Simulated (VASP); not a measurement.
# LaP: single point with LDA

Crystal: LaP.

```xyz
2
Lattice="0.0000 2.8008 2.8008 2.8008 0.0000 2.8008 2.8008 2.8008 0.0000" Properties=species:S:1:pos:R:3 pbc="T T T"
La    0.0000    0.0000    0.0000
P     2.8008    2.8008    2.8008
```

```
Program                : VASP 6.6.1
Task                   : single point
Functional             : LDA
Potentials or basis    : VASP PAW LDA potentials, release 64 (La, P)
Cutoff                 : 500 eV
k mesh                 : 14 × 14 × 14
Occupations            : gaussian, width 0.1 eV
Spin                   : no spin polarisation
Dipole correction      : no
Further INCAR settings : ALGO = Normal; EDIFF = 1e-06; NBANDS = 15
```

The pressure is 20.0 GPa and the band gap on the k mesh is zero (bands 8 and 9 overlap by 0.32 eV).

Levels at points of the mesh, in eV from the Fermi level:
| k point | band 5 | band 6 | band 7 | band 8 | band 9 | band 10 | band 11 | band 12 |
| --- | --- | --- | --- | --- | --- | --- | --- | --- |
| (0.00, 0.00, 0.00) | -9.63 | 0.02 | 0.02 | 0.02 | 1.52 | 1.52 | 1.52 | 2.71 |
| (0.50, 0.00, 0.00) | -7.11 | -3.69 | -2.26 | -2.26 | 2.78 | 3.26 | 3.26 | 3.76 |
| (0.50, 0.50, 0.00) | -9.43 | -0.86 | -0.28 | 0.11 | 0.11 | 3.53 | 3.58 | 3.72 |

Run time: 91 s on 1 thread of Intel(R) Xeon(R) Processor (Emerald Rapids), on a shared host, peak memory 0.22 GiB.

Caveat: the cell stands under pressure; semilocal functionals underestimate gaps, and a narrow one can read as zero; spin-orbit coupling is left out, which moves the levels of the heavy elements.
